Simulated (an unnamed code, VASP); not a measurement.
**O: VASP beside the unnamed code**

```
O
1.0
     9.00000    0.00000    0.00000
     0.00000    9.50000    0.00000
     0.00000    0.00000   10.00000
O
2
Direct
  0.50000 0.50000 0.43850
  0.50000 0.50000 0.56150
```

Alike in both runs: task relaxation of the atoms; functional PBEsol; k mesh 1 × 1 × 1; occupations gaussian, width 0.02 eV; collinear spin.

|  | VASP | unnamed code |
| --- | --- | --- |
| version | VASP 6.6.1 | unnamed code |
| potentials or method | VASP PAW PBE potentials, release 64 (O), cutoff 520 eV | plane waves, PAW |
| valence electrons in the cell | 12 | 12 |

```csv
,VASP,unnamed code,unnamed code less VASP
net moment per atom (μB),1.00,1.00,0.000
size of the moment on the site where the two differ most (μB),0.81,0.55,-0.258
```

VASP's potentials were made for PBE, not for PBEsol. Site moments also hang on the region over which each program counts them. The unnamed code's warnings: end state compared, stress scf threshold loose.

Noted on VASP's run: the standard files for N, O and F lose accuracy on very short bonds.
